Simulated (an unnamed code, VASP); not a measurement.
ZnCu: VASP beside the unnamed code

Contents of INCAR:

```
SYSTEM = ZnCu
PREC = Accurate ; ENCUT = 520
EDIFF = 1E-6 ; ISMEAR = 0
SIGMA = 0.15 ; LREAL = .False.
LASPH = .True. ; NELM = 80
ALGO = Fast ; ISIF = 2
LWAVE = .False. ; LCHARG = .False.
GGA = PS ; NBANDS = 18
```

File KPOINTS:

```
Automatic mesh
0
Gamma
  16 16 16
  0 0 0
```

The input POSCAR:

```
ZnCu
1.0
    2.6896518550      0.0000000000      0.0000000000
    0.0000000000      3.3438914954      0.0000000000
    0.0000000000      0.0000000000      2.9077317351
Zn Cu
1 1
Direct
    0.5000000000      0.5000000000      0.5000000000
    0.0000000000      0.0000000000      0.0000000000
```

Input for the unnamed code:

```yaml
crystal:
  lattice:
    - [2.689651855, 0.0, 0.0]
    - [0.0, 3.3438914954, 0.0]
    - [0.0, 0.0, 2.9077317351]
  atoms:
    - { symbol: Zn, position: [0.5, 0.5, 0.5] }
    - { symbol: Cu, position: [0.0, 0.0, 0.0] }
basis:
  ecutwfc: 520.0
kpoints:
  mp_grid: { grid: [16, 16, 16] }
hamiltonian:
  xc: pbesol
  pseudopotentials: { kind: paw }
scf:
  occupations: { method: gaussian, width: 0.15 }
output:
  forces: true
  stress: true
  eigenvalues: true
```

Change from the starting cell: normal strain along x -0.0750, normal strain along y +0.1500.

Alike in both runs: task single point; functional PBEsol; k mesh 16 × 16 × 16; occupations gaussian, width 0.15 eV; no spin polarisation.

```csv
,VASP,unnamed code
version,VASP 6.6.1,unnamed code
potentials or method,"VASP PAW PBE potentials, release 64 (Zn, Cu)","scalar-relativistic, plane waves, PAW"
plane-wave cutoff (eV),520,520
valence electrons in the cell,23,31
```

|  | VASP | unnamed code | unnamed code less VASP |
| --- | --- | --- | --- |
| gap on the k mesh at the Fermi level (eV) | none | none | - |
| pressure (GPa) | -5.7 | -6.9 | -1.14 |
| traceless stress, the component that is largest in VASP (GPa) | 2.64 | 2.59 | -0.050 |

VASP's potentials were made for PBE, not for PBEsol. A gap of «none» marks a metal or a gap that the smearing closes. VASP's potentials hold 23 valence electrons a cell and the unnamed code's 31, so a difference there can come from the potentials and not from the codes.

Run times:

- unnamed code: 48 s of wall time on 1 thread of an Arm Neoverse N1, started by `dft run input.yaml --threads 1 --pin off --max-ram 2048MiB --backend cpu --events-out ev --progress --plain --runs-dir out`.

Each time is that of a single run on a shared host, so it is rough. A run may also have computed things that aren't shown. The unnamed code was a development build. These times show the scale of the cost.
